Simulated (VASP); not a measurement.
Input of a VASP 6.6.1 run:

INCAR

```
ALGO = Normal ; EDIFF = 1E-6
ENCUT = 410 ; GGA = PS
GGA_COMPAT = F ; ISIF = 2
ISMEAR = -1 ; LASPH = T
LCHARG = T ; LELF = T
LREAL = F ; LVHAR = T
LWAVE = F ; NBANDS = 53
NELM = 120 ; PREC = Accurate
SIGMA = 0.02
```

KPOINTS

```
k-points
0
Gamma
  1 1 1
```

POSCAR

```
Si16Ge
1.0
    0.0000000000      5.4300000000      5.4300000000
    5.4300000000      0.0000000000      5.4300000000
    5.4300000000      5.4300000000      0.0000000000
Si Ge
16 1
Direct
   -0.0066416206     -0.0109204420      0.0084806630
    0.1122627993      0.1209088398      0.1334384899
    0.0021414365      0.0037850829      0.5026038674
    0.1189876611      0.1345248619      0.6328762431
   -0.0117639963      0.4947803867      0.0023976980
    0.1338271639      0.6132028545      0.1186000921
   -0.0088628913      0.5074465009      0.4988400552
    0.1209350829      0.6279242173      0.6253479742
    0.4879344383      0.0079066298     -0.0063154696
    0.6153861878      0.1282325967      0.1263882136
    0.4929241252     -0.0010887661      0.5057871087
    0.6232201657      0.1337488950      0.6190347145
    0.5126824125      0.5036868324     -0.0041514733
    0.6169343462      0.6363884899      0.1352652855
    0.4942768877      0.5040840700      0.5009610497
    0.6190603131      0.6285026703      0.6181312155
    0.7400609576      0.7521773481      0.7549635359
```

Potentials or basis: VASP PAW PBE potentials, release 64 (Si, Ge_d).

Command:

```console
$ cat potpaw_PBE.64/Si/POTCAR potpaw_PBE.64/Ge_d/POTCAR > POTCAR
$ mpirun -np 1 vasp_gam > vasp.out
```

**Question.** What does it give for the pressure?

**Answer.** 9.6 GPa.

**Question.** Predict the largest force.

**Answer.** 0.838 eV/Å.

Forces on the atoms (eV/Å):
```
Si  -0.214  0.096 -0.119
Si  -0.243 -0.443  0.307
Si   0.219  0.407 -0.401
Si   0.265  0.061  0.224
Si  -0.069 -0.358 -0.351
Si  -0.011 -0.093  0.167
Si   0.265 -0.024 -0.335
Si   0.174 -0.146 -0.086
Si  -0.169 -0.058 -0.351
Si  -0.059  0.048  0.150
Si   0.024  0.311 -0.319
Si  -0.445  0.245 -0.206
Si  -0.070  0.278  0.787
Si   0.098 -0.109  0.563
Si   0.011  0.086  0.278
Si   0.092 -0.120  0.406
Ge   0.132 -0.180 -0.715
```

Caveat: the k points lie up to 1.00 Å⁻¹ apart, too coarse for converged energies, forces and pressures; the PAW data sets were made with another functional, which shifts forces and pressure a little.

Timing: the PBEsol single point behind this (17 atoms in its input) needed 40 s on one MPI rank of Intel Xeon 8481C. The host was shared with other jobs, which can slow a run.
